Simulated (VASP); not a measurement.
The system is GdAl2N3.

```
Gd Al N
1.0
     3.83597    0.00000    0.00000
     0.00000    3.83597    0.00000
     0.00000    0.00000    4.46987
Gd Al N
1 2 3
Direct
  0.00000 0.00000 0.50000
  0.00000 0.50000 0.50000
  0.50000 0.00000 0.50000
  0.00000 0.50000 0.00000
  0.50000 0.00000 0.00000
  0.00000 0.00000 0.00000
```

The cell was generated, and may not be a known phase.

| Item | Value |
| --- | --- |
| Program | VASP 6.6.1 |
| Task | relaxation of cell and atoms |
| Functional | PBE |
| Potentials or basis | VASP PAW PBE potentials, release 64 (Gd, Al, N) |
| Cutoff | 600 eV |
| k mesh | 4 × 4 × 4 |
| Occupations | gaussian, width 0.1 eV |
| Spin | collinear spin, ferromagnetic start |
| Starting moments | [7.0, 0.0, 0.0, 0.0, 0.0, 0.0] μB |

At the start: pressure 91.7 GPa; volume 10.96 Å³/atom.

Problem. Where does the relaxation end?

Solution. Over 12 steps the energy falls by 3439.6 meV/atom and the volume is 20.02 Å³/atom (+82.6 %); space group P4/mmm (No. 123, to 0.1 Å) before and after; moment 6.25 μB per cell.

The path:
```
step  energy change (eV)  largest force (eV/Å)  pressure (GPa)  volume (Å³)
   1              0.0000                0.0000           91.71        65.77
   2            -19.5541                0.0000           -9.26       133.82
   3            -19.1517                0.0000           -4.07       120.27
   4            -19.5367                0.0000           -8.38       131.50
   5            -19.9608                0.0000            9.84       113.72
   6            -20.6265                0.0000           -0.81       120.30
   7            -20.6355                0.0000           -0.06       119.73
   8            -20.6365                0.0000            0.33       119.44
   9            -20.6371                0.0000            0.16       119.94
  10            -20.6371                0.0000            0.27       119.87
  11            -20.6368                0.0000           -0.37       120.47
  12            -20.6373                0.0000           -0.15       120.09
```

Final structure:
```
Gd Al N
1.0
     5.74865    0.00000    0.00000
     0.00000    5.74865    0.00000
     0.00000    0.00000    3.63403
Gd Al N
1 2 3
Direct
  0.00000 0.00000 0.50000
  0.00000 0.50000 0.50000
  0.50000 0.00000 0.50000
  0.00000 0.50000 0.00000
  0.50000 0.00000 0.00000
  0.00000 0.00000 0.00000
```

Caveat: the k points lie up to 0.43 Å⁻¹ apart in the final cell; the volume moved by over 15 % at a fixed basis, so the end points are rough; a cell with one magnetic atom can't hold antiferromagnetic order, which such compounds often take; semilocal functionals describe open f shells poorly, which spoils levels, moments and volumes.

Cost: the PBE cell relaxation behind this (6 atoms in its input) needed 39 min (wall time) on one MPI rank of AMD EPYC 9R45 (Zen 5). Command: `mpirun -np 1 vasp_std > vasp.out`. The host was shared, so the time is rough.
